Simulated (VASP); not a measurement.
A run of VASP 6.6.1 is set up as follows.

INCAR

```
  PREC = Accurate
  ENCUT = 600
  EDIFF = 1E-6
  ISMEAR = -1
  SIGMA = 0.1
  LREAL = False
  LASPH = True
  NELM = 200
  ALGO = Normal
  ISIF = 2
  LWAVE = False
  LCHARG = False
  ISPIN = 2
  MAGMOM = 3 -3 3 -3 0 0 0 0 0 0
  LORBIT = 11
  LMAXMIX = 4
  LDAU = True
  LDAUTYPE = 2
  LDAUL = 2 -1
  LDAUU = 3.7 0
  LDAUJ = 0 0
  LDAUPRINT = 1
  GGA = PE
  NBANDS = 57
  GGA_COMPAT = False
```

KPOINTS

```
Automatic mesh
0
Gamma
  4 4 4
```

POSCAR

```
Cr2O3
1.0
    2.4785004500      1.4309629000      4.5307700000
   -2.4785004500      1.4309629000      4.5307700000
    0.0000000000     -2.8619258000      4.5307700000
Cr O
4 6
Direct
    0.8474800000      0.8474800000      0.8474800000
    0.6525200000      0.6525200000      0.6525200000
    0.1525200000      0.1525200000      0.1525200000
    0.3474800000      0.3474800000      0.3474800000
    0.0558000000      0.4442000000      0.7500000000
    0.7500000000      0.0558000000      0.4442000000
    0.4442000000      0.7500000000      0.0558000000
    0.9442000000      0.5558000000      0.2500000000
    0.2500000000      0.9442000000      0.5558000000
    0.5558000000      0.2500000000      0.9442000000
```

Potentials or basis: VASP PAW PBE potentials, release 64 (Cr_pv, O).

The run is started by

```console
$ cat potpaw_PBE.64/Cr_pv/POTCAR potpaw_PBE.64/O/POTCAR > POTCAR
$ mpirun -np 1 vasp_std > vasp.out
```

Problem. Estimate the largest force.

Solution. 0.134 eV/Å.

Problem. What does it give for the band gap on the k mesh?

Solution. 3.19 eV (least direct gap 3.25 eV).

Stress tensor (GPa, compression positive):
```
16.00  0.00  0.00
 0.00 16.00  0.00
 0.00  0.00 12.20
```

Caveat: the cell stands under pressure. A k mesh can miss the band edges.

Time and hardware: the PBE+U single point behind this (10 atoms in its input) took 9.9 min of wall time on one MPI rank of Intel Xeon 8259CL. The host was shared, so the time is rough.
